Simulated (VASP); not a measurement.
# TiH2 (I4/mmm) in VASP: single point with PBEsol

Aim: the single point of TiH2 with PBEsol.

All numbers are computed with VASP 6.6.1; they aren't measurements. Logs are shortened: lines on timing, memory, paths and dates and some standing lists are left out, and cuts for length are marked.

## 1. The cell of the first run

Symmetry: I4/mmm, No. 139, tetragonal system. The conventional cell has a = 3.448 Å, b = 3.448 Å, c = 4.608 Å, α = 90.00°, β = 90.00°, γ = 90.00°. Within 2.7 Å of Ti (site symmetry 4/mmm) lie 8 H at 2.07 Å. Within 2.7 Å of H (site symmetry -4m2) lie 4 Ti at 2.07 Å and 6 H at 2.30 to 2.44 Å.

## 2. Single point, PBEsol (strain +0.080 along x and y, +0.080 along z)

Contents of INCAR:

```
  PREC = Accurate
  ENCUT = 520
  EDIFF = 1E-6
  ISMEAR = 0
  SIGMA = 0.15
  LREAL = False
  LASPH = True
  NELM = 60
  ALGO = Normal
  ISIF = 2
  LWAVE = False
  LCHARG = True
  GGA = PS
  LELF = True
  LVHAR = True
  NBANDS = 14
```

Contents of KPOINTS:

```
regular mesh
0
Gamma
  20 20 20
```

Contents of POSCAR:

```
TiH2
1.0
   -1.7242200000      1.7242200000      2.3041800000
    1.7242200000     -1.7242200000      2.3041800000
    1.7242200000      1.7242200000     -2.3041800000
Ti H
1 2
Direct
    0.0000000000      0.0000000000      0.0000000000
    0.7500000000      0.2500000000      0.5000000000
    0.2500000000      0.7500000000      0.5000000000
```

Potentials or basis: VASP PAW PBE potentials, release 64 (Ti_sv, H).

The run is started by

```
$ cat potpaw_PBE.64/Ti_sv/POTCAR potpaw_PBE.64/H/POTCAR > POTCAR
$ mpirun -np 1 vasp_std > vasp.out
```

OUTCAR:

```text
PREC = Accurate
   ENCUT = 520
   EDIFF = 1E-6
   ISMEAR = 0
   LREAL = False
   LASPH = True
   NELM = 60
   ISIF = 2
   GGA = PS

 ion  position               nearest neighbor table
   1  0.000  0.000  0.000-
   2  0.750  0.250  0.500-
   3  0.250  0.750  0.500-

  LATTYP: Found a body centered tetragonal cell.
 ALAT       =     3.4484400000
 C/A-ratio  =     1.3363607892

  Lattice vectors:

 A1 = (  -1.7242200000,   1.7242200000,   2.3041800000)
 A2 = (   1.7242200000,  -1.7242200000,   2.3041800000)
 A3 = (   1.7242200000,   1.7242200000,  -2.3041800000)

Analysis of symmetry for initial positions (statically):
=====================================================================
 Subroutine PRICEL returns:
 Original cell was already a primitive cell.

 Routine SETGRP: Setting up the symmetry group for a
 body centered tetragonal supercell.

 Subroutine GETGRP returns: Found 16 space group operations
 (whereof 16 operations were pure point group operations)
 out of a pool of 16 trial point group operations.

The static configuration has the point symmetry D_4h.

Analysis of symmetry for dynamics (positions and initial velocities):
=====================================================================
 Subroutine PRICEL returns:
 Original cell was already a primitive cell.

 Routine SETGRP: Setting up the symmetry group for a
 body centered tetragonal supercell.

 Subroutine GETGRP returns: Found 16 space group operations
 (whereof 16 operations were pure point group operations)
 out of a pool of 16 trial point group operations.

The dynamic configuration has the point symmetry D_4h.

 Subroutine INISYM returns: Found 16 space group operations
 (whereof 16 operations are pure point group operations),
 and found     1 'primitive' translations

----------------------------------------------------------------------------------------

                                     Primitive cell

  volume of cell :      27.4007

  direct lattice vectors                    reciprocal lattice vectors
    -1.724220000  1.724220000  2.304180000     0.000000000  0.289986197  0.216996936
     1.724220000 -1.724220000  2.304180000     0.289986197  0.000000000  0.216996936
     1.724220000  1.724220000 -2.304180000     0.289986197  0.289986197  0.000000000

  length of vectors
     3.354864332  3.354864332  3.354864332     0.362187333  0.362187333  0.410102412

  position of ions in fractional coordinates (direct lattice)
     0.000000000  0.000000000  0.000000000
[... 93 lines left out ...]
   EMIN   =  10.00;   EMAX   =-10.00  energy-range for DOS
   EFERMI =   0.00;   METHOD = LEGACY
   ISMEAR =     0;   SIGMA  =   0.15  broadening in eV -4-tet -1-fermi 0-gaus
   EFERMI_NEDOS =   21; number of points for ismear=-14 and -15
   IALGO  =     38    algorithm
   IMIX   =      4    mixing-type and parameters
     AMIX     =   0.40;   BMIX     =  1.00
     AMIX_MAG =   1.60;   BMIX_MAG =  1.00
  volume/ion in A,a.u.               =       9.13        61.64
  Fermi-wavevector in a.u.,A,eV,Ry     =   1.308771  2.473218 23.305160  1.712881
  Thomas-Fermi vector in A             =   2.439415
   LORBIT       =      0    0 simple, 1 ext, 2 COOP (PROOUT), +10 PAW based schemes
   GGA     = PS    functional components
   LHFCALC =     F    Hartree Fock is set to
   AEXX    =    0.0000 exact exchange contribution
   IVDW    =     0    specifies the selected vdW correction
   LEPSILON=     F    determine dielectric tensor
   LRPA    =     F    only Hartree local field effects (RPA)
 non-spin polarized calculation
 Gauss-broadening in eV      SIGMA  =   0.15
  energy-cutoff  :      520.00
  volume of cell :       27.40
 maximum number of plane-waves:       772
 NGX is ok and might be reduce to    28

 number of electron      14.0000000 magnetization

 Free energy of the ion-electron system (eV)
  ---------------------------------------------------
  ext. energy  EPLUGINS =         0.00000000
  ---------------------------------------------------
  free energy    TOTEN  =       -16.04758805 eV

  energy without entropy =      -16.02541408  energy(sigma->0) =      -16.03650106

 E-fermi :   5.5029     XC(G=0): -10.6501

 val. band max:        5.5024662572   @ k =  -0.1000  -0.2500   0.1000
 cond. band min:       5.5033264547   @ k =  -0.1500  -0.2000   0.1000
 fundamental gap:      0.0008601975
 Fermi energy:         5.5028709003

 k-point     1 :       0.0000    0.0000    0.0000
  band No.  band energies     occupation
      1     -51.8522      2.00000
      2     -28.1080      2.00000
      3     -28.1080      2.00000
      4     -28.1010      2.00000
      5      -3.7503      2.00000
      6       5.2300      1.98992
      7       5.2300      1.98992
      8       5.4411      1.43982
      9       5.9358      0.00004
     10       6.4329      0.00000
     11       6.7193      0.00000
     12      17.8499      0.00000
     13      19.2862      0.00000
     14      19.2862      0.00000
[... 377 lines left out ...]
      1     -51.8372      2.00000
      2     -28.2305      2.00000
      3     -28.1304      2.00000
      4     -28.1179      2.00000
      5      -1.8168      2.00000
      6       1.6345      2.00000
      7       5.3435      1.86716
      8       5.6437      0.18440
      9       6.7076      0.00000
     10       6.8980      0.00000
     11       9.3892      0.00000
     12      12.5545      0.00000
     13      15.3379      0.00000
     14      17.0441      0.00000

 [... further k-points ...]

------------------------ aborting loop because EDIFF is reached ----------------------------------------

  FORCE on cell =-STRESS in cart. coord.  units (eV):
  Direction    XX          YY          ZZ          XY          YZ          ZX
  --------------------------------------------------------------------------------------
  -------------------------------------------------------------------------------------
  Total       -4.2167702     -4.2167702     -3.9077474      0.0000000      0.0000000      0.0000000
  in kB     -246.5634886   -246.5634886   -228.4942678      0.0000000      0.0000000      0.0000000
  external PRESSURE =    -240.5404150 kB  Pullay stress =       0.0000000 kB

 VOLUME and BASIS-vectors are now :
 -----------------------------------------------------------------------------
  energy-cutoff  :      520.00
  volume of cell :       27.40
      direct lattice vectors                 reciprocal lattice vectors
    -1.724220000  1.724220000  2.304180000     0.000000000  0.289986197  0.216996936
     1.724220000 -1.724220000  2.304180000     0.289986197  0.000000000  0.216996936
     1.724220000  1.724220000 -2.304180000     0.289986197  0.289986197  0.000000000

 POSITION                                       TOTAL-FORCE (eV/Angst)
 -----------------------------------------------------------------------------------
      0.00000      0.00000      0.00000        -0.000000     -0.000000     -0.000000
     -0.00000      1.72422      1.15209        -0.000000     -0.000000      0.000000
      1.72422     -0.00000      1.15209         0.000000      0.000000     -0.000000
 -----------------------------------------------------------------------------------
    total drift:                               -0.000000     -0.000000      0.000000

  FREE ENERGIE OF THE ION-ELECTRON SYSTEM (eV)
  ---------------------------------------------------
  free  energy   TOTEN  =       -16.0475880493 eV

  energy  without entropy=      -16.0254140772  energy(sigma->0) =      -16.03650106
```

stdout:

```text
POSCAR found type information on POSCAR TiH
 POSCAR found :  2 types and       3 ions
 scaLAPACK will be used
 -----------------------------------------------------------------------------
|                                                                             |
|                                                                             |
|     You enforced a specific xc type in the INCAR file but a different       |
|     I HOPE YOU KNOW WHAT YOU ARE DOING!                                     |
|                                                                             |
 -----------------------------------------------------------------------------

 LDA part: xc-table for (Slater+PW92), standard interpolation
 POSCAR, INCAR and KPOINTS ok, starting setup
 FFT: planning ... GRIDC
 FFT: planning ... GRID_SOFT
 FFT: planning ... GRID
 WAVECAR not read
 entering main loop
```

It took 3.3 min on 1 thread of Intel Xeon Platinum 8375C at 2.90GHz (Ice Lake), shared host; peak memory 0.36 GiB.

What came out:

| Item | Value |
| --- | --- |
| Free energy | -16.0476 eV |
| Pressure | -24.1 GPa |
| Band gap on the k mesh | zero (bands 7 and 8 overlap by 0.48 eV) |

Stress tensor (GPa, compression positive):
```
-24.66   0.00   0.00
  0.00 -24.66   0.00
  0.00   0.00 -22.85
```

Caveat: the cell differs from its parent crystal (strain +0.080 along x and y, +0.080 along z); the cell stands under tension; the PAW data sets were made with another functional, which shifts forces and pressure a little.
